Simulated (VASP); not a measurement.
# Fe (P-1) in VASP: relaxation of cell and atoms with PBEsol

Aim: the relaxation of cell and atoms of Fe with PBEsol.

All numbers are computed with VASP 6.6.1; they aren't measurements. Logs are shortened: lines on timing, memory, paths and dates and some standing lists are left out, and cuts for length are marked.

## (1) The cell of the first run

The typed cell holds 2 atoms: a = 2.415 Å, b = 2.647 Å, c = 4.273 Å, α = 89.96°, β = 89.90°, γ = 63.01°.

## (2) Relaxation of cell and atoms, PBEsol, collinear spin, ferromagnetic start

Contents of INCAR:

```
SYSTEM = Fe
PREC     = Accurate       ! precision mode
ENCUT    = 600            ! plane-wave cutoff, eV
EDIFF    = 1E-7           ! SCF threshold, eV
ISMEAR   = 0              ! smearing method
SIGMA    = 0.1            ! smearing width, eV
LREAL    = .FALSE.        ! projectors in reciprocal space
LASPH    = .TRUE.         ! aspherical terms in the spheres
NELM     = 150            ! most SCF steps
ALGO     = Normal         ! electronic algorithm
ISIF     = 3              ! what is computed and relaxed
LWAVE    = .FALSE.        ! write WAVECAR
LCHARG   = .FALSE.        ! write CHGCAR
ISPIN    = 2              ! spin polarisation
MAGMOM   = 2.81 2.81      ! initial moments
LORBIT   = 11             ! projections on sites
LMAXMIX  = 4              ! l up to which the mixer works
GGA      = PS             ! functional
IBRION   = 2              ! ionic algorithm
NSW      = 100            ! ionic steps
EDIFFG   = -0.05          ! ionic threshold
```

Contents of KPOINTS:

```
Automatic mesh
0
G
  10 8 6
  0 0 0
```

Contents of POSCAR:

```
Fe
1.0
    2.4153734936      0.0000000000      0.0000000000
    1.2012560615      2.3586740141      0.0000000000
    0.0072576999     -0.0001609533      4.2730867543
Fe
2
Direct
    0.8630046300      0.7705153400      0.7500009000
    0.1369953700      0.2294846600      0.2499990900
```

Potentials or basis: VASP PAW PBE potentials, release 64 (Fe).

Started as:

```console
$ cat potpaw_PBE.64/Fe/POTCAR > POTCAR
$ mpirun -np 1 vasp_std > vasp.out
```

OUTCAR:

```text
SYSTEM = Fe
   PREC = Accurate
   ENCUT = 600
   EDIFF = 1E-7
   ISMEAR = 0
   LREAL = .FALSE.
   LASPH = .TRUE.
   NELM = 150
   ISIF = 3
   ISPIN = 2
   LORBIT = 11
   GGA = PS
   IBRION = 2
   NSW = 100
   EDIFFG = -0.05

 ion  position               nearest neighbor table
   1  0.863  0.771  0.750-   2 2.49   2 2.49   2 2.68   2 2.68   2 2.68   2 2.69
   2  0.137  0.229  0.250-   1 2.49   1 2.49   1 2.68   1 2.68   1 2.68   1 2.69

  LATTYP: Found a triclinic cell.
 ALAT       =     2.4153734936
 B/A-ratio  =     1.0958772326
 C/A-ratio  =     1.7691230496
 COS(alpha) =     0.0007372433
 COS(beta)  =     0.0016984653
 COS(gamma) =     0.4538260193

  Lattice vectors:

 A1 = (   2.4153734936,   0.0000000000,   0.0000000000)
 A2 = (   1.2012560615,   2.3586740141,   0.0000000000)
 A3 = (   0.0072576999,  -0.0001609533,   4.2730867543)

Analysis of symmetry for initial positions (statically):
=====================================================================
 Subroutine PRICEL returns:
 Original cell was already a primitive cell.

 Routine SETGRP: Setting up the symmetry group for a
 triclinic supercell.

 Subroutine GETGRP returns: Found  2 space group operations
 (whereof  2 operations were pure point group operations)
 out of a pool of  2 trial point group operations.

The static configuration has the point symmetry S_2 .

Analysis of symmetry for dynamics (positions and initial velocities):
=====================================================================
 Subroutine PRICEL returns:
 Original cell was already a primitive cell.

 Routine SETGRP: Setting up the symmetry group for a
 triclinic supercell.

 Subroutine GETGRP returns: Found  2 space group operations
 (whereof  2 operations were pure point group operations)
 out of a pool of  2 trial point group operations.

The dynamic configuration has the point symmetry S_2 .

Analysis of structural, dynamic, and magnetic symmetry:
=====================================================================
 Subroutine PRICEL returns:
 Original cell was already a primitive cell.

 Routine SETGRP: Setting up the symmetry group for a
 triclinic supercell.

 Subroutine GETGRP returns: Found  2 space group operations
 (whereof  2 operations were pure point group operations)
 out of a pool of  2 trial point group operations.

The overall configuration has the point symmetry S_2 .

 Subroutine INISYM returns: Found  2 space group operations
 (whereof  2 operations are pure point group operations),
 and found     1 'primitive' translations

----------------------------------------------------------------------------------------

                                     Primitive cell

  volume of cell :      24.3441

  direct lattice vectors                    reciprocal lattice vectors
     2.415373494  0.000000000  0.000000000     0.414014645 -0.210854743 -0.000711133
     1.201256062  2.358674014  0.000000000     0.000000000  0.423967023  0.000015969
     0.007257700 -0.000160953  4.273086754     0.000000000  0.000000000  0.234022864

  length of vectors
     2.415373494  2.646952820  4.273092921     0.464616352  0.423967023  0.234022864

  position of ions in fractional coordinates (direct lattice)
     0.863004630  0.770515340  0.750000900
     0.136995370  0.229484660  0.249999090

  ion indices of the primitive-cell ions
   primitive index   ion index
                 1           1
                 2           2

----------------------------------------------------------------------------------------

 KPOINTS: Automatic mesh

Automatic generation of k-mesh.
 Grid dimensions read from file:
 generate k-points for:   10    8    6

 Generating k-lattice:

  Cartesian coordinates                     Fractional coordinates (reciprocal lattice)
     0.041401465 -0.021085474 -0.000071113     0.100000000 -0.000000000  0.000000000
     0.000000000  0.052995878  0.000001996     0.000000000  0.125000000 -0.000000000
     0.000000000  0.000000000  0.039003811     0.000000000  0.000000000  0.166666667

  Length of vectors
     0.046461635  0.052995878  0.039003811

  Shift w.r.t. Gamma in fractional coordinates (k-lattice)
     0.000000000  0.000000000  0.000000000

 Subroutine IBZKPT returns following result:
 ===========================================

 Found    244 irreducible k-points:

 Following reciprocal coordinates:
            Coordinates               Weight
  0.000000  0.000000  0.000000      1.000000
  0.100000  0.000000  0.000000      2.000000
  0.200000  0.000000  0.000000      2.000000
  0.300000  0.000000  0.000000      2.000000
  0.400000  0.000000  0.000000      2.000000
  0.500000  0.000000  0.000000      1.000000
[... 16 lines left out ...]
 -0.400000  0.250000  0.000000      2.000000
 -0.300000  0.250000 -0.000000      2.000000
 [... further k-points ...]
   k-points           NKPTS =    244   k-points in BZ     NKDIM =    244   number of bands    NBANDS=     15
   number of dos      NEDOS =    301   number of ions     NIONS =      2
   total plane-waves  NPLWV =  17280
   dimension x,y,z NGX =    20 NGY =   24 NGZ =   36
   dimension x,y,z NGXF=    40 NGYF=   48 NGZF=   72
   ions per type =               2
   NGX,Y,Z   is equivalent  to a cutoff of  13.77, 15.07, 14.01 a.u.
   NGXF,Y,Z  is equivalent  to a cutoff of  27.53, 30.15, 28.01 a.u.
 SYSTEM =  Fe
   PREC   = accura    normal or accurate (medium, high low for compatibility)
   ISTART =      0    job   : 0-new  1-cont  2-samecut
   ICHARG =      2    charge: 1-file 2-atom 10-const
   ISPIN  =      2    spin polarized calculation?
   LNONCOLLINEAR =      F non collinear calculations
   LSORBIT =      F    spin-orbit coupling
   LASPH  =      T    aspherical Exc in radial PAW
   ENCUT  =  600.0 eV  44.10 Ry    6.64 a.u.   4.82  5.29  8.53*2*pi/ulx,y,z
   NELM   =    150;   NELMIN=  2; NELMDL= -5     # of ELM steps
   EDIFF  = 0.1E-06   stopping-criterion for ELM
   LREAL  =      F    real-space projection
   EDIFFG = -.5E-01   stopping-criterion for IOM
   NSW    =    100    number of steps for IOM
   IBRION =      2    ionic relax: 0-MD 1-quasi-New 2-CG
   NFREE  =      1    steps in history (QN), initial steepest desc. (CG)
   ISIF   =      3    stress and relaxation
   ISYM   =      2    0-nonsym 1-usesym 2-fastsym
   POTIM  = 0.5000    time-step for ionic-motion
   TEBEG  =    0.0;   TEEND  =   0.0 temperature during run
   PSTRESS=    0.0 pullay stress
   NELECT =      16.0000    total number of electrons
   NUPDOWN=      -1.0000    fix difference up-down
   EMIN   =  10.00;   EMAX   =-10.00  energy-range for DOS
   EFERMI =   0.00;   METHOD = LEGACY
   ISMEAR =     0;   SIGMA  =   0.10  broadening in eV -4-tet -1-fermi 0-gaus
   EFERMI_NEDOS =   21; number of points for ismear=-14 and -15
   IALGO  =     38    algorithm
   IMIX   =      4    mixing-type and parameters
     AMIX     =   0.40;   BMIX     =  1.00
     AMIX_MAG =   1.60;   BMIX_MAG =  1.00
  volume/ion in A,a.u.               =      12.17        82.14
  Fermi-wavevector in a.u.,A,eV,Ry     =   1.423367  2.689773 27.565039  2.025973
  Thomas-Fermi vector in A             =   2.543972
   LORBIT       =     11    0 simple, 1 ext, 2 COOP (PROOUT), +10 PAW based schemes
   GGA     = PS    functional components
   LHFCALC =     F    Hartree Fock is set to
   AEXX    =    0.0000 exact exchange contribution
   IVDW    =     0    specifies the selected vdW correction
   LEPSILON=     F    determine dielectric tensor
   LRPA    =     F    only Hartree local field effects (RPA)
 conjugate gradient relaxation of ions
 spin polarized calculation
 Gauss-broadening in eV      SIGMA  =   0.10
  energy-cutoff  :      600.00
  volume of cell :       24.34
 maximum number of plane-waves:       830
   NGX =  9   NGY = 11   NGZ = 17

--------------------------------------- Ionic step        1  -------------------------------------------

 number of electron      16.0000004 magnetization       5.0390871

 Free energy of the ion-electron system (eV)
  ---------------------------------------------------
  ext. energy  EPLUGINS =         0.00000000
  ---------------------------------------------------
  free energy    TOTEN  =       -17.38570311 eV

  energy without entropy =      -17.37513071  energy(sigma->0) =      -17.38041691

------------------------ aborting loop because EDIFF is reached ----------------------------------------

  FORCE on cell =-STRESS in cart. coord.  units (eV):
  Direction    XX          YY          ZZ          XY          YZ          ZX
  --------------------------------------------------------------------------------------
  -------------------------------------------------------------------------------------
  Total       -1.8419542     -1.8146703     -1.6319496      0.0063403     -0.0007870      0.0088742
  in kB     -121.2259171   -119.4302634   -107.4047261      0.4172799     -0.0517961      0.5840446
  external PRESSURE =    -116.0203022 kB  Pullay stress =       0.0000000 kB
[... 89 lines left out ...]
  FREE ENERGIE OF THE ION-ELECTRON SYSTEM (eV)
  ---------------------------------------------------
  free  energy   TOTEN  =       -17.4569303225 eV

  energy  without entropy=      -17.4446227962  energy(sigma->0) =      -17.45077656

[... ionic steps 4 to 37 ...]

--------------------------------------- Ionic step       38  -------------------------------------------

 number of electron      15.9999998 magnetization       4.1531862

------------------------ aborting loop because EDIFF is reached ----------------------------------------

  FORCE on cell =-STRESS in cart. coord.  units (eV):
  Direction    XX          YY          ZZ          XY          YZ          ZX
  --------------------------------------------------------------------------------------
  -------------------------------------------------------------------------------------
  Total       -0.0647206     -0.1123238     -0.0439726     -0.0279110      0.0131932     -0.0541833
  in kB       -4.7892567     -8.3118409     -3.2539214     -2.0653816      0.9762851     -4.0095030
  external PRESSURE =      -5.4516730 kB  Pullay stress =       0.0000000 kB
[... 57 lines left out ...]
  energy  without entropy=      -17.8244474383  energy(sigma->0) =      -17.82990705

--------------------------------------- Ionic step       40  -------------------------------------------

 number of electron      15.9999997 magnetization       4.1443419

 Free energy of the ion-electron system (eV)
  ---------------------------------------------------
  ext. energy  EPLUGINS =         0.00000000
  ---------------------------------------------------
  free energy    TOTEN  =       -17.83588876 eV

  energy without entropy =      -17.82508810  energy(sigma->0) =      -17.83048843

 E-fermi :   6.2279     XC(G=0): -13.5694

 val. band max:        6.2271128130   @ k =  -0.4000  -0.3750   0.1667
 cond. band min:       6.2296624661   @ k =   0.4000   0.3750   0.1667
 fundamental gap:      0.0025496532
 Fermi energy:         6.2278696264

 spin component 1

 k-point     1 :       0.0000    0.0000    0.0000
  band No.  band energies     occupation
      1      -2.6146      1.00000
      2       0.9727      1.00000
      3       2.6145      1.00000
      4       3.7832      1.00000
      5       3.7994      1.00000
      6       3.8158      1.00000
      7       5.1505      1.00000
      8       5.1636      1.00000
      9       5.2270      1.00000
     10       5.3697      1.00000
     11       6.6542      0.00000
     12       6.7266      0.00000
     13      14.0331      0.00000
     14      24.8730      0.00000
     15      27.0792      0.00000
[... 399 lines left out ...]
      1       1.5958      1.00000
      2       2.6615      1.00000
      3       2.7092      1.00000
      4       2.7312      1.00000
      5       2.9461      1.00000
      6       4.4173      1.00000
      7       4.4751      1.00000
      8       5.3384      1.00000
      9       5.4013      1.00000
     10       5.4124      1.00000
     11       7.1327      0.00000
     12      13.6316      0.00000
     13      15.5497      0.00000
     14      16.2182      0.00000
     15      17.9351      0.00000

 [... further k-points ...]

 spin component 2

 k-point     1 :       0.0000    0.0000    0.0000
  band No.  band energies     occupation
      1      -2.3655      1.00000
      2       2.2056      1.00000
      3       4.2235      1.00000
      4       5.5876      1.00000
      5       5.5997      1.00000
      6       5.6216      1.00000
      7       6.8719      0.00000
      8       7.6005      0.00000
      9       7.7027      0.00000
     10       7.7240      0.00000
     11       7.9882      0.00000
     12       8.8255      0.00000
     13      15.3643      0.00000
     14      25.0184      0.00000
     15      27.6613      0.00000
[... 443 lines left out ...]
  FREE ENERGIE OF THE ION-ELECTRON SYSTEM (eV)
  ---------------------------------------------------
  free  energy   TOTEN  =       -17.8358887596 eV

  energy  without entropy=      -17.8250880963  energy(sigma->0) =      -17.83048843

 reached required accuracy - stopping structural energy minimisation

 total charge

# of ion       s       p       d       tot
------------------------------------------
    1        0.512   0.593   6.278   7.383
    2        0.512   0.593   6.278   7.383
--------------------------------------------------
tot          1.023   1.186  12.556  14.766

 magnetization (x)

# of ion       s       p       d       tot
------------------------------------------
    1       -0.013  -0.055   2.123   2.056
    2       -0.013  -0.055   2.123   2.056
--------------------------------------------------
tot         -0.026  -0.110   4.247   4.111
```

Wall time 36 min (1 thread of Intel Xeon 6975P-C (Granite Rapids), shared host); peak memory 0.38 GiB.

Results:

```
Free energy                                           : -17.8359 eV
Relaxed volume                                        : 10.80 Å³/atom
Relaxed cell                                          : a = 2.414 Å, b = 2.412 Å, c = 3.932 Å, α = 90.02°, β = 89.96°, γ = 70.60°
Space group after relaxing (to 0.1 Å)                 : Im-3m (No. 229)
Energy gained by relaxing                             : 225.1 meV/atom
Ionic steps                                           : 40
Pressure after relaxing                               : -0.1 GPa
Largest force after relaxing                          : 0.017 eV/Å
Net moment                                            : 4.14 μB per cell
Site moments                                          : Fe +2.06 μB
Valence electrons inside the program's atomic spheres : Fe 7.38
```

Forces on the atoms (eV/Å):
```
Fe   0.017  0.000 -0.001
Fe  -0.017  0.000  0.001
```

The path:
| step | energy change (eV) | largest force (eV/Å) | pressure (GPa) | volume (Å³) |
| --- | --- | --- | --- | --- |
| 1 | 0.0000 | 0.0838 | -11.60 | 24.34 |
| 2 | -0.0446 | 0.0740 | 7.63 | 21.37 |
| 3 | -0.0712 | 0.0903 | 0.22 | 22.47 |
| 4 | -0.0712 | 0.0909 | -0.01 | 22.50 |
| 5 | -0.0720 | 0.0788 | 0.00 | 22.50 |
| 6 | -0.0731 | 0.0606 | 0.09 | 22.49 |
| 7 | -0.0737 | 0.0755 | 0.02 | 22.50 |
| 8 | -0.0750 | 0.1342 | -0.23 | 22.52 |
| 9 | -0.0756 | 0.2661 | -0.74 | 22.57 |
| 10 | -0.0757 | 0.2273 | -0.60 | 22.56 |
| 11 | -0.0759 | 0.2346 | -0.61 | 22.56 |
| 12 | -0.0764 | 0.2561 | -0.65 | 22.56 |
| 13 | -0.0776 | 0.2980 | -0.77 | 22.56 |
| 14 | -0.0804 | 0.3800 | -1.05 | 22.56 |
| 15 | -0.0872 | 0.5269 | -1.74 | 22.55 |
| 16 | -0.0974 | 0.7455 | -3.01 | 22.54 |
| 17 | -0.0975 | 0.7806 | -3.17 | 22.54 |
| 18 | -0.0976 | 0.7638 | -3.09 | 22.54 |
| 19 | -0.0981 | 0.7719 | -3.12 | 22.54 |
| 20 | -0.0994 | 0.7950 | -3.20 | 22.53 |
| 21 | -0.1004 | 0.8362 | -3.22 | 22.51 |
| 22 | -0.1022 | 0.8380 | -3.16 | 22.50 |
| 23 | -0.1075 | 0.8431 | -3.04 | 22.47 |
| 24 | -0.1181 | 0.8524 | -2.75 | 22.41 |
| 25 | -0.1385 | 0.8699 | -2.03 | 22.30 |
| 26 | -0.1736 | 0.9080 | -0.16 | 22.06 |
| 27 | -0.2071 | 0.9861 | 4.21 | 21.57 |
| 28 | -0.2381 | 0.9376 | 2.69 | 21.69 |
| 29 | -0.2943 | 0.7600 | -1.32 | 22.05 |
| 30 | -0.2495 | 0.4077 | -6.13 | 22.73 |
| 31 | -0.3001 | 0.6527 | -3.11 | 22.25 |
| 32 | -0.3517 | 0.5286 | -3.12 | 22.12 |
| 33 | -0.4236 | 0.1898 | -1.58 | 21.81 |
| 34 | -0.4277 | 0.1990 | -0.36 | 21.68 |
| 35 | -0.4282 | 0.1766 | -0.70 | 21.71 |
| 36 | -0.4432 | 0.1343 | -0.13 | 21.62 |
| 37 | -0.4486 | 0.0889 | 0.83 | 21.52 |
| 38 | -0.4497 | 0.0518 | -0.55 | 21.65 |
| 39 | -0.4497 | 0.0485 | -0.67 | 21.66 |
| 40 | -0.4502 | 0.0171 | -0.09 | 21.60 |

Final structure:
```
Fe
1.0
     2.40536   -0.20972   -0.00182
     0.99574    2.19712    0.00316
     0.00474   -0.00911    3.93239
Fe
2
Direct
  0.74923 0.74979 0.75001
  0.25077 0.25021 0.24999
```

Caveat: the PAW data sets were made with another functional, which shifts forces and pressure a little.
